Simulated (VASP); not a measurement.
Write the native input for VASP 6.6.1 that does the following.

| Quantity | Value |
| --- | --- |
| Task | single point |
| Functional | PBE |
| Potentials or basis | VASP PAW PBE potentials, release 64 (Zn, Cd, O) |
| Cutoff | 600 eV |
| k mesh | 10 × 10 × 4 |
| Occupations | gaussian, width 0.1 eV |
| Spin | no spin polarisation |
| Dipole correction | no |
| Further INCAR settings | ALGO = Normal; EDIFF = 1e-06; NBANDS = 46 |

The structure of ZnCd3O4 lies in POSCAR:

```
ZnCd3O4
1.0
    3.2854922590      0.0000000000      0.0000000000
    0.0000000000      3.2854922590      0.0000000000
    0.0000000000      0.0000000000     10.1874910688
Zn Cd O
1 3 4
Direct
    0.5000000000      0.5000000000      0.0000000000
    0.0000000000      0.0000000000      0.7660105794
    0.0000000000      0.0000000000      0.2339894206
    0.5000000000      0.5000000000      0.5000000000
    0.5000000000      0.0000000000      0.8998297721
    0.0000000000      0.5000000000      0.1001702279
    0.5000000000      0.0000000000      0.3669578889
    0.0000000000      0.5000000000      0.6330421111
```

The input as run:

INCAR

```
SYSTEM = ZnCd3O4
PREC = Accurate
ENCUT = 600
EDIFF = 1E-6
ISMEAR = 0
SIGMA = 0.1
LREAL = .False.
LASPH = .True.
NELM = 120
ALGO = Normal
ISIF = 2
LWAVE = .False.
LCHARG = .False.
GGA = PE
NBANDS = 46
GGA_COMPAT = .False.
```

KPOINTS

```
regular mesh
0
Gamma
  10 10 4
  0 0 0
```

Potentials or basis: VASP PAW PBE potentials, release 64 (Zn, Cd, O).

Launch:

```console
$ cat potpaw_PBE.64/Zn/POTCAR potpaw_PBE.64/Cd/POTCAR potpaw_PBE.64/O/POTCAR > POTCAR
$ mpirun -np 1 vasp_std > vasp.out
```

Results of the run:

The pressure is 18.2 GPa. The largest force is 0.073 eV/Å and the band gap on the k mesh is zero (filled and empty bands touch).

Caveat: the cell stands under pressure; semilocal functionals underestimate gaps, and a narrow one can read as zero.

It took 6.4 min on 1 thread of Oxide Virtual Turin-like Processor (shared host), peak memory 0.44 GiB.
